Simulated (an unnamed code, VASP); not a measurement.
# Two plane-wave programs on MgSe

```
Se Mg
1.0
     0.00000    2.70721    2.70721
     2.70721    0.00000    2.70721
     2.70721    2.70721    0.00000
Se Mg
1 1
Direct
  0.50000 0.50000 0.50000
  0.00000 0.00000 0.00000
```

Alike in both runs: task single point; functional PBEsol; k mesh 8 × 8 × 8; occupations fermi-dirac, width 0.05 eV; no spin polarisation.

```csv
,VASP,unnamed code
version,VASP 6.6.1,unnamed code
potentials or method,"VASP PAW PBE potentials, release 64 (Se, Mg)",unnamed-code PAW
plane-wave cutoff (eV),600,420
valence electrons in the cell,8,26
```

VASP gave:

* gap on the k mesh at the Fermi level (eV): 1.79
* least direct gap on the mesh (eV): 2.64
* pressure (GPa): 1.3

**Question.** What did the unnamed code give for the same quantities?

**Answer.** gap on the k mesh at the Fermi level (eV): 1.81; least direct gap on the mesh (eV): 2.63; pressure (GPa): 1.3.

VASP's potentials were made for PBE, not for PBEsol. VASP's potentials hold 8 valence electrons a cell and the unnamed code's 26, so a difference there can come from the potentials and not from the codes.

Run times:

- unnamed code: 0.31 s of wall time on 2 threads of an AMD EPYC 9R45 (Zen 5), started by `dft run input.yaml --threads 2 --pin off --max-ram 5632MiB --backend cpu --events-out ev --progress --plain --runs-dir out`.

Each run was timed once on a shared host, so it is rough. A run may also have computed things that aren't shown. The unnamed code was a development build. These times show the scale of the cost.
